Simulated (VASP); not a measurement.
# Al2GaAs (an interface model) in VASP: single point with PBE

Aim: the single point of Al2GaAs (an interface model) with PBE.

Program: VASP 6.6.1. These are calculated values, not measurements. Logs are shortened: lines on timing, memory, paths and dates and some standing lists are left out, and cuts for length are marked.

## 1. The cell of the first run

The cell holds layers of an interface, 12 atoms: a = 4.063 Å, b = 4.063 Å, c = 28.713 Å, α = 90.00°, β = 90.00°, γ = 90.00°.

## 2. Single point, PBE

INCAR reads:

```
  PREC = Accurate
  ENCUT = 400
  EDIFF = 1E-6
  ISMEAR = 0
  SIGMA = 0.1
  LREAL = F
  LASPH = T
  NELM = 120
  ALGO = Normal
  ISIF = 2
  LWAVE = F
  LCHARG = T
  LDIPOL = T
  IDIPOL = 3
  DIPOL = 0.5 0.5 0.527
  GGA = PE
  LELF = T
  LVHAR = T
  LVACPOTAV = T
  NBANDS = 48
  GGA_COMPAT = F
  NELMDL = -8
```

KPOINTS reads:

```
Automatic mesh
0
Gamma
  9 9 1
```

POSCAR reads:

```
Al2GaAs
1.0
    4.0626003656      0.0000000000      0.0000000000
    0.0000000000      4.0626003656      0.0000000000
    0.0000000000      0.0000000000     28.7128883116
As Ga Al
3 3 6
Direct
    0.0007162463      0.5000000000      0.2611047108
    0.5006904471      0.0000000000      0.3625044830
    0.0007314078      0.5000000000      0.4631621590
    0.5007227831      0.5000000000      0.3100844208
    0.0006903145      0.0000000000      0.4108381390
    0.5007547546      0.5000000000      0.5123926655
    0.0029203883      0.0000000000      0.5932717394
    0.5029717830      0.5000000000      0.5998225172
    0.5038598235      0.0000000000      0.6676558739
    0.0035591865      0.5000000000      0.6674969880
    0.0049077086      0.0000000000      0.7389946129
    0.5043594133      0.5000000000      0.7408072295
```

Potentials or basis: VASP PAW PBE potentials, release 64 (As, Ga_d, Al).

Started as:

```console
cat potpaw_PBE.64/As/POTCAR potpaw_PBE.64/Ga_d/POTCAR potpaw_PBE.64/Al/POTCAR > POTCAR
mpirun -np 1 vasp_std > vasp.out
```

OUTCAR:

```text
PREC = Accurate
   ENCUT = 400
   EDIFF = 1E-6
   ISMEAR = 0
   LREAL = F
   LASPH = T
   NELM = 120
   ISIF = 2
   GGA = PE
   NELMDL = -8

 ion  position               nearest neighbor table
   1  0.001  0.500  0.261-   4 2.47   4 2.47
   2  0.501  0.000  0.363-   5 2.46   5 2.46   4 2.53   4 2.53
   3  0.001  0.500  0.463-   6 2.47   6 2.47   5 2.53   5 2.53
   4  0.501  0.500  0.310-   1 2.47   1 2.47   2 2.53   2 2.53
   5  0.001  0.000  0.411-   2 2.46   2 2.46   3 2.53   3 2.53
   6  0.501  0.500  0.512-   3 2.47   3 2.47   8 2.51
   7  0.003  0.000  0.593-   8 2.88   8 2.88   8 2.88   8 2.88  10 2.94  10 2.94   9 2.94   9 2.95

   8  0.503  0.500  0.600-   6 2.51  10 2.81  10 2.81   9 2.81   9 2.81   7 2.88   7 2.88   7 2.88
                             7 2.88
   9  0.504  0.000  0.668-   8 2.81   8 2.81  10 2.87  10 2.87  10 2.87  10 2.87  11 2.88  11 2.89
                            12 2.92  12 2.92   7 2.94   7 2.95
  10  0.004  0.500  0.667-   8 2.81   8 2.81   9 2.87   9 2.87   9 2.87   9 2.87  11 2.89  11 2.89
                            12 2.92  12 2.93   7 2.94   7 2.94
  11  0.005  0.000  0.739-  12 2.87  12 2.87  12 2.87  12 2.87   9 2.88   9 2.89  10 2.89  10 2.89

  12  0.504  0.500  0.741-  11 2.87  11 2.87  11 2.87  11 2.87   9 2.92   9 2.92  10 2.92  10 2.93

  LATTYP: Found a simple tetragonal cell.
 ALAT       =     4.0626003656
 C/A-ratio  =     7.0676132840

  Lattice vectors:

 A1 = (   4.0626003656,   0.0000000000,   0.0000000000)
 A2 = (   0.0000000000,   4.0626003656,   0.0000000000)
 A3 = (   0.0000000000,   0.0000000000,  28.7128883116)

Analysis of symmetry for initial positions (statically):
=====================================================================
 Subroutine PRICEL returns:
 Original cell was already a primitive cell.

 Routine SETGRP: Setting up the symmetry group for a
 simple tetragonal supercell.

 Subroutine GETGRP returns: Found  2 space group operations
 (whereof  2 operations were pure point group operations)
 out of a pool of 16 trial point group operations.

The static configuration has the point symmetry C_1h.

Analysis of symmetry for dynamics (positions and initial velocities):
=====================================================================
 Subroutine PRICEL returns:
 Original cell was already a primitive cell.

 Routine SETGRP: Setting up the symmetry group for a
 simple tetragonal supercell.

 Subroutine GETGRP returns: Found  2 space group operations
 (whereof  2 operations were pure point group operations)
 out of a pool of 16 trial point group operations.

The dynamic configuration has the point symmetry C_1h.

 Subroutine INISYM returns: Found  2 space group operations
 (whereof  2 operations are pure point group operations),
 and found     1 'primitive' translations

----------------------------------------------------------------------------------------

                                     Primitive cell

  volume of cell :     473.8982

  direct lattice vectors                    reciprocal lattice vectors
     4.062600366  0.000000000  0.000000000     0.246147765  0.000000000  0.000000000
     0.000000000  4.062600366  0.000000000     0.000000000  0.246147765  0.000000000
     0.000000000  0.000000000 28.712888312     0.000000000  0.000000000  0.034827566

  length of vectors
     4.062600366  4.062600366 28.712888312     0.246147765  0.246147765  0.034827566

  position of ions in fractional coordinates (direct lattice)
     0.000716246  0.500000000  0.261104711
     0.500690447  0.000000000  0.362504483
     0.000731408  0.500000000  0.463162159
     0.500722783  0.500000000  0.310084421
     0.000690314  0.000000000  0.410838139
     0.500754755  0.500000000  0.512392666
     0.002920388  0.000000000  0.593271739
     0.502971783  0.500000000  0.599822517
     0.503859824  0.000000000  0.667655874
     0.003559186  0.500000000  0.667496988
     0.004907709  0.000000000  0.738994613
     0.504359413  0.500000000  0.740807229

  ion indices of the primitive-cell ions
   primitive index   ion index
                 1           1
                 2           2
                 3           3
                 4           4
                 5           5
                 6           6
                 7           7
                 8           8
                 9           9
                10          10
                11          11
                12          12

----------------------------------------------------------------------------------------

 KPOINTS: Automatic mesh

Automatic generation of k-mesh.
 Grid dimensions read from file:
 generate k-points for:    9    9    1

 Generating k-lattice:

  Cartesian coordinates                     Fractional coordinates (reciprocal lattice)
     0.027349752  0.000000000  0.000000000     0.111111111  0.000000000  0.000000000
     0.000000000  0.027349752  0.000000000     0.000000000  0.111111111  0.000000000
     0.000000000  0.000000000  0.034827566     0.000000000  0.000000000  1.000000000

  Length of vectors
     0.027349752  0.027349752  0.034827566

  Shift w.r.t. Gamma in fractional coordinates (k-lattice)
     0.000000000  0.000000000  0.000000000

 Subroutine IBZKPT returns following result:
 ===========================================

 Found     25 irreducible k-points:

 Following reciprocal coordinates:
            Coordinates               Weight
  0.000000  0.000000  0.000000      1.000000
  0.111111  0.000000  0.000000      2.000000
  0.000000  0.111111  0.000000      2.000000
  0.222222  0.000000  0.000000      2.000000
  0.000000  0.222222  0.000000      2.000000
  0.333333  0.000000  0.000000      2.000000
[... 16 lines left out ...]
  0.444444  0.333333  0.000000      4.000000
 -0.333333  0.444444  0.000000      4.000000
   k-points           NKPTS =     25   k-points in BZ     NKDIM =     25   number of bands    NBANDS=     48
   number of dos      NEDOS =    301   number of ions     NIONS =     12
   total plane-waves  NPLWV = 150528
   dimension x,y,z NGX =    28 NGY =   28 NGZ =  192
   dimension x,y,z NGXF=    56 NGYF=   56 NGZF=  384
   ions per type =               3   3   6
   NGX,Y,Z   is equivalent  to a cutoff of  11.46, 11.46, 11.12 a.u.
   NGXF,Y,Z  is equivalent  to a cutoff of  22.92, 22.92, 22.23 a.u.
 SYSTEM =  unknown system
   PREC   = accura    normal or accurate (medium, high low for compatibility)
   ISTART =      0    job   : 0-new  1-cont  2-samecut
   ICHARG =      2    charge: 1-file 2-atom 10-const
   ISPIN  =      1    spin polarized calculation?
   LNONCOLLINEAR =      F non collinear calculations
   LSORBIT =      F    spin-orbit coupling
   LASPH  =      T    aspherical Exc in radial PAW
   ENCUT  =  400.0 eV  29.40 Ry    5.42 a.u.   6.63  6.63 46.82*2*pi/ulx,y,z
   NELM   =    120;   NELMIN=  2; NELMDL= -8     # of ELM steps
   EDIFF  = 0.1E-05   stopping-criterion for ELM
   LREAL  =      F    real-space projection
   EDIFFG = 0.1E-04   stopping-criterion for IOM
   NSW    =      0    number of steps for IOM
   IBRION =     -1    ionic relax: 0-MD 1-quasi-New 2-CG
   NFREE  =      0    steps in history (QN), initial steepest desc. (CG)
   ISIF   =      2    stress and relaxation
   ISYM   =      2    0-nonsym 1-usesym 2-fastsym
   POTIM  = 0.5000    time-step for ionic-motion
   TEBEG  =    0.0;   TEEND  =   0.0 temperature during run
   PSTRESS=    0.0 pullay stress
   NELECT =      72.0000    total number of electrons
   NUPDOWN=      -1.0000    fix difference up-down
   EMIN   =  10.00;   EMAX   =-10.00  energy-range for DOS
   EFERMI =   0.00;   METHOD = LEGACY
   ISMEAR =     0;   SIGMA  =   0.10  broadening in eV -4-tet -1-fermi 0-gaus
   EFERMI_NEDOS =   21; number of points for ismear=-14 and -15
   IALGO  =     38    algorithm
   IMIX   =      4    mixing-type and parameters
     AMIX     =   0.40;   BMIX     =  1.00
     AMIX_MAG =   1.60;   BMIX_MAG =  1.00
  volume/ion in A,a.u.               =      39.49       266.50
  Fermi-wavevector in a.u.,A,eV,Ry     =   0.873556  1.650781 10.382601  0.763100
  Thomas-Fermi vector in A             =   1.992963
   LORBIT       =      0    0 simple, 1 ext, 2 COOP (PROOUT), +10 PAW based schemes
   GGA     = PE    functional components
   LHFCALC =     F    Hartree Fock is set to
   AEXX    =    0.0000 exact exchange contribution
   IVDW    =     0    specifies the selected vdW correction
   LEPSILON=     F    determine dielectric tensor
   LRPA    =     F    only Hartree local field effects (RPA)
 non-spin polarized calculation
 Gauss-broadening in eV      SIGMA  =   0.10
  energy-cutoff  :      400.00
  volume of cell :      473.90
 maximum number of plane-waves:      8653
 NGX is ok and might be reduce to    28
   NGX = 13   NGY = 13   NGZ = 93

 dipolmoment           0.000000      0.000000      0.065085 electrons x Angstroem

 number of electron      72.0000057 magnetization

 dipolmoment           0.000000      0.000000     -0.144435 electrons x Angstroem

 Free energy of the ion-electron system (eV)
  ---------------------------------------------------
  ext. energy  EPLUGINS =         0.00000000
  ---------------------------------------------------
  free energy    TOTEN  =       -43.64875370 eV

  energy without entropy =      -43.62551479  energy(sigma->0) =      -43.63713424

 E-fermi :   0.2836     XC(G=0):  -5.7535

 val. band max:        0.2309808625   @ k =   0.0000   0.0000   0.0000
 cond. band min:       0.2845099600   @ k =   0.0000   0.1111   0.0000
 fundamental gap:      0.0535290975
 Fermi energy:         0.2836279162

 k-point     1 :       0.0000    0.0000    0.0000
  band No.  band energies     occupation
      1     -14.7704      2.00000
      2     -14.6826      2.00000
      3     -14.6708      2.00000
      4     -14.6520      2.00000
      5     -14.6509      2.00000
      6     -14.4513      2.00000
[... 40 lines left out ...]
     47       3.1988      0.00000
     48       3.7844      0.00000

 k-point     2 :       0.1111    0.0000    0.0000
  band No.  band energies     occupation
      1     -14.7675      2.00000
      2     -14.6824      2.00000
      3     -14.6717      2.00000
      4     -14.6630      2.00000
      5     -14.6429      2.00000
      6     -14.4489      2.00000
[... 40 lines left out ...]
     47       3.8399      0.00000
     48       4.0929      0.00000

 k-point     3 :       0.0000    0.1111    0.0000
  band No.  band energies     occupation
      1     -14.7694      2.00000
      2     -14.6833      2.00000
      3     -14.6714      2.00000
      4     -14.6519      2.00000
      5     -14.6507      2.00000
      6     -14.4495      2.00000
[... 40 lines left out ...]
     47       3.6802      0.00000
     48       3.8922      0.00000

 k-point     4 :       0.2222    0.0000    0.0000
  band No.  band energies     occupation
      1     -14.7599      2.00000
      2     -14.6819      2.00000
      3     -14.6791      2.00000
      4     -14.6741      2.00000
      5     -14.6345      2.00000
      6     -14.4435      2.00000
[... 958 lines left out ...]
     47       4.5902      0.00000
     48       4.9066      0.00000

 k-point    23 :       0.4444    0.3333    0.0000
  band No.  band energies     occupation
      1     -14.7321      2.00000
      2     -14.7115      2.00000
      3     -14.6851      2.00000
      4     -14.6833      2.00000
      5     -14.6203      2.00000
      6     -14.4348      2.00000
[... 40 lines left out ...]
     47       4.1093      0.00000
     48       4.4944      0.00000

 k-point    24 :      -0.3333    0.4444    0.0000
  band No.  band energies     occupation
      1     -14.7405      2.00000
      2     -14.6960      2.00000
      3     -14.6869      2.00000
      4     -14.6825      2.00000
      5     -14.6254      2.00000
      6     -14.4348      2.00000
[... 40 lines left out ...]
     47       4.2977      0.00000
     48       4.6570      0.00000

 [... further k-points ...]

------------------------ aborting loop because EDIFF is reached ----------------------------------------

  FORCE on cell =-STRESS in cart. coord.  units (eV):
  Direction    XX          YY          ZZ          XY          YZ          ZX
  --------------------------------------------------------------------------------------
  -------------------------------------------------------------------------------------
  Total       -4.7730425     -5.4907925     -0.0162014      0.0000000      0.0000000     -0.0114052
  in kB      -16.1369255    -18.5635284     -0.0547745      0.0000000      0.0000000     -0.0385592
  external PRESSURE =     -11.5850761 kB  Pullay stress =       0.0000000 kB

 VOLUME and BASIS-vectors are now :
 -----------------------------------------------------------------------------
  energy-cutoff  :      400.00
  volume of cell :      473.90
      direct lattice vectors                 reciprocal lattice vectors
     4.062600366  0.000000000  0.000000000     0.246147765  0.000000000  0.000000000
     0.000000000  4.062600366  0.000000000     0.000000000  0.246147765  0.000000000
     0.000000000  0.000000000 28.712888312     0.000000000  0.000000000  0.034827566

 POSITION                                       TOTAL-FORCE (eV/Angst)
 -----------------------------------------------------------------------------------
      0.00291      2.03130      7.49707         0.000112      0.000000     -0.024423
      2.03411      0.00000     10.40855         0.000318      0.000000     -0.018660
      0.00297      2.03130     13.29872         0.001052      0.000000     -0.021531
      2.03424      2.03130      8.90342        -0.000285      0.000000      0.020908
      0.00280      0.00000     11.79635        -0.000066      0.000000      0.017635
      2.03437      2.03130     14.71227        -0.004741      0.000000      0.027961
      0.01186      0.00000     17.03455         0.004127      0.000000     -0.020736
      2.04337      2.03130     17.22264         0.002812      0.000000      0.001979
      2.04698      0.00000     19.17033        -0.002239      0.000000      0.001896
      0.01446      2.03130     19.16577         0.002828      0.000000      0.003918
      0.01994      0.00000     21.21867        -0.004234      0.000000      0.005896
      2.04901      2.03130     21.27072         0.000316      0.000000      0.005157
 -----------------------------------------------------------------------------------
    total drift:                               -0.001089      0.000000     -0.003207

  FREE ENERGIE OF THE ION-ELECTRON SYSTEM (eV)
  ---------------------------------------------------
  free  energy   TOTEN  =       -43.6487536966 eV

  energy  without entropy=      -43.6255147854  energy(sigma->0) =      -43.63713424

 vacuum level on the upper side and lower side of the slab         4.581         6.164
```

It took 15 min on 1 thread of Oxide Virtual Turin-like, shared host; peak memory 0.56 GiB.

What came out:

* Free energy: -43.6488 eV
* Largest force: 0.028 eV/Å
* Band gap on the k mesh: zero (bands 36 and 37 overlap by 1.51 eV)

Forces in eV/Å, atoms in the order of the input:
```
As   0.000  0.000 -0.024
As   0.000  0.000 -0.019
As   0.001  0.000 -0.022
Ga   0.000  0.000  0.021
Ga   0.000  0.000  0.018
Ga  -0.005  0.000  0.028
Al   0.004  0.000 -0.021
Al   0.003  0.000  0.002
Al  -0.002  0.000  0.002
Al   0.003  0.000  0.004
Al  -0.004  0.000  0.006
Al   0.000  0.000  0.005
```

Levels at points of the mesh, in eV from the Fermi level:
| k point | band 31 | band 32 | band 33 | band 34 | band 35 | band 36 | band 37 | band 38 | band 39 | band 40 |
| --- | --- | --- | --- | --- | --- | --- | --- | --- | --- | --- |
| (0.00, 0.00, 0.00) | -0.89 | -0.76 | -0.62 | -0.24 | -0.19 | -0.05 | 0.46 | 1.10 | 1.20 | 1.39 |

The gap in the log of VASP goes by the Fermi energy; the results here count the filled bands.